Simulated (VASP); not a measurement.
Fe: single point with PBE

Fe:

```
Fe
1.0
     0.00000    2.33502    2.33502
     2.33502    0.00000    2.33502
     2.33502    2.33502    0.00000
Fe
2
Cartesian
  0.5838 0.5838 0.5838
  4.0863 4.0863 4.0863
```

This isn't the form of Fe at room conditions, which is bcc.

```yaml
Program: VASP 6.6.1
Task: single point
Functional: PBE
Potentials_or_basis: VASP PAW PBE potentials, release 64 (Fe_sv)
Cutoff: 690 eV
k_mesh: 13 × 13 × 13
Occupations: fermi-dirac, width 0.05 eV
Spin: collinear spin, antiferromagnetic start
Starting_moments: "[2.5, -2.5] μB"
```

```
Pressure                                              : 25.2 GPa
Band gap on the k mesh                                : zero (filled and empty bands overlap)
Net moment                                            : 0.00 μB per cell
Valence electrons inside the program's atomic spheres : Fe 14.02
```

Levels at points of the mesh, in eV from the Fermi level:
Spin up:
```
           k point  band 12  band 13  band 14  band 15  band 16  band 17  band 18  band 19  band 20  band 21
(0.00, 0.00, 0.00)    -2.81    -2.81    -2.81    -0.45    -0.45    -0.45     1.52     1.52    15.50    15.50
```
Spin down:
| k point | band 13 | band 14 | band 15 | band 16 | band 17 | band 18 | band 19 | band 20 |
| --- | --- | --- | --- | --- | --- | --- | --- | --- |
| (0.00, 0.00, 0.00) | -2.81 | -2.81 | -0.45 | -0.45 | -0.45 | 1.52 | 1.52 | 15.50 |

Wall time 3.6 min on 1 thread of Intel(R) Xeon(R) Platinum 8259CL CPU @ 2.50GHz (Skylake/Cascade Lake), on a shared host, peak memory 0.25 GiB.

Caveat: the cell stands under pressure; the moments typed at the start vanished in this run.
